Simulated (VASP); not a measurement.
# SnO: single point with PBE

The system is SnO.

```
Sn O
1.0
     4.12550    0.00000    0.00000
    -2.06275    3.57279    0.00000
     0.00000    0.00000    5.18540
Sn O
2 2
Direct
  0.33333 0.66667 0.25000
  0.66667 0.33333 0.75000
  0.66667 0.33333 0.25000
  0.33333 0.66667 0.75000
```

| Item | Value |
| --- | --- |
| Program | VASP 6.6.1 |
| Task | single point |
| Functional | PBE |
| Potentials or basis | VASP PAW PBE potentials, release 64 (Sn_d, O) |
| Cutoff | 600 eV |
| k mesh | 6 × 6 × 4 |
| Occupations | gaussian, width 0.01 eV |
| Spin | no spin polarisation |

The pressure is 2.4 GPa. The band gap on the k mesh is 0.41 eV.

Stress tensor (GPa, compression positive):
```
2.53 0.00 0.00
0.00 2.53 0.00
0.00 0.00 2.21
```

Levels at points of the mesh, in eV from the valence-band top:
```csv
k point,band 18,band 19,band 20,band 21,band 22,band 23
"(0.00, 0.00, 0.00)",-3.86,-3.86,-3.59,3.07,3.17,3.17
"(0.50, 0.00, 0.00)",-4.21,-1.86,-1.81,0.97,3.31,3.36
"(0.00, 0.00, 0.50)",-4.26,-2.14,-2.14,2.57,2.57,3.22
"(0.50, 0.00, 0.50)",-3.90,-1.09,-1.09,0.78,0.78,3.22
```

Wall time 120 s on 1 thread of Intel Xeon 8481C, on a shared host, peak memory 0.23 GiB.

Caveat: semilocal functionals underestimate gaps, and a narrow one can read as zero; spin-orbit coupling is left out, which moves the levels of the heavy elements. A k mesh can miss the band edges.
